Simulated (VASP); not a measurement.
Here is a VASP 6.6.1 calculation.

File INCAR:

```
SYSTEM = InSb
  ALGO = Normal
  EDIFF = 1E-7
  EDIFFG = -0.002
  ENCUT = 450
  GGA_COMPAT = .False.
  IBRION = 2
  ISIF = 2
  ISMEAR = 0
  LASPH = .True.
  LCHARG = .False.
  LREAL = .False.
  LWAVE = .False.
  NELM = 120
  NELMIN = 4
  NSW = 60
  PREC = Accurate
  SIGMA = 0.1
```

Contents of KPOINTS:

```
k-points
0
Gamma
  10 10 10
  0 0 0
```

The input POSCAR:

```
InSb
1.0
    0.0282197022      3.2212149833      3.1929952811
    3.2212149833      0.0282197022      3.1929952811
    3.2494346855      3.2494346855      0.0000000000
In Sb
1 1
Direct
    0.0015113550      0.0015113550     -0.0015113550
    0.2484886450      0.2484886450      0.2515113550
```

Potentials or basis: VASP PAW LDA potentials, release 64 (In_d, Sb).

The run is started by

```console
$ cat potpaw_LDA.64/In_d/POTCAR potpaw_LDA.64/Sb/POTCAR > POTCAR
$ mpirun -np 1 vasp_std > vasp.out
```

Task: Estimate the energy gained by relaxing.

Result: 0.0 meV/atom.

Final structure:
```cif
data_structure
_symmetry_space_group_name_H-M 'P 1'
_symmetry_Int_Tables_number 1
_cell_length_a 4.5357
_cell_length_b 4.5357
_cell_length_c 4.5954
_cell_angle_alpha 59.563
_cell_angle_beta 59.563
_cell_angle_gamma 59.707
_cell_volume 66.26
loop_
_atom_site_label
_atom_site_type_symbol
_atom_site_fract_x
_atom_site_fract_y
_atom_site_fract_z
_atom_site_occupancy
In1 In 0.00156 0.00156 0.99844 1
Sb1 Sb 0.24844 0.24844 0.25156 1
```

Caveat: the cell differs from its parent crystal (strained cell).

Run time: the LDA relaxation behind this (2 atoms in its input) took 4.4 min of wall time on one MPI rank of AMD EPYC 7R13. The host was shared with other jobs, which can slow a run.
